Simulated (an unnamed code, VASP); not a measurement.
## Two plane-wave programs on Ba2F3

```
Ba F
1.0
     4.47645    0.00000    0.00000
    -2.23822    3.87672    0.00000
     0.00000    0.00000    7.81812
Ba F
2 3
Direct
  0.33333 0.66667 0.19327
  0.66667 0.33333 0.80673
  0.00000 0.00000 0.00000
  0.33333 0.66667 0.84229
  0.66667 0.33333 0.15771
```

Alike in both runs: functional PBE; k mesh 12 × 12 × 6; occupations gaussian, width 0.1 eV; no spin polarisation.

The unnamed code relaxed the structure, and its values are those at the end. VASP's run is a single point on that final structure, the one shown.

|  | VASP | unnamed code |
| --- | --- | --- |
| version | VASP 6.6.1 | unnamed code |
| potentials or method | VASP PAW PBE potentials, release 64 (Ba_sv, F) | scalar-relativistic, plane waves, PAW |
| plane-wave cutoff (eV) | 520 | 420 |
| valence electrons in the cell | 41 | 41 |

VASP gave:

- gap on the k mesh at the Fermi level (eV): none
- pressure (GPa): 0.7
- rms of the force components (eV/Å): 0.043

Task: What did the unnamed code give for the same quantities?

Result: gap on the k mesh at the Fermi level (eV): none; pressure (GPa): 0.0; rms of the force components (eV/Å): 0.000.

A gap of «none» marks a metal or a gap that the smearing closes. With one functional, cell and mesh, what is left measures potentials, basis and numerics.

Neither program's run includes spin-orbit coupling.

Time and hardware:

|  | unnamed code | VASP |
| --- | --- | --- |
| wall time | 53 s | not given |
| run on | 1 thread | 1 core |
| processor | Arm Neoverse V2 | AMD EPYC 7R43 (Zen 3) |
| launch command | `dft run input.yaml --threads 1 --pin off --max-ram 2560MiB --backend cpu --events-out ev --progress --plain --runs-dir out` | `mpirun -np 1 vasp_std > vasp.out` |

Each run was timed once on a host shared with other jobs, which can slow it. The unnamed code's time covers its whole relaxation, of 2 steps. The unnamed code was a development build. These times show the scale of the cost.
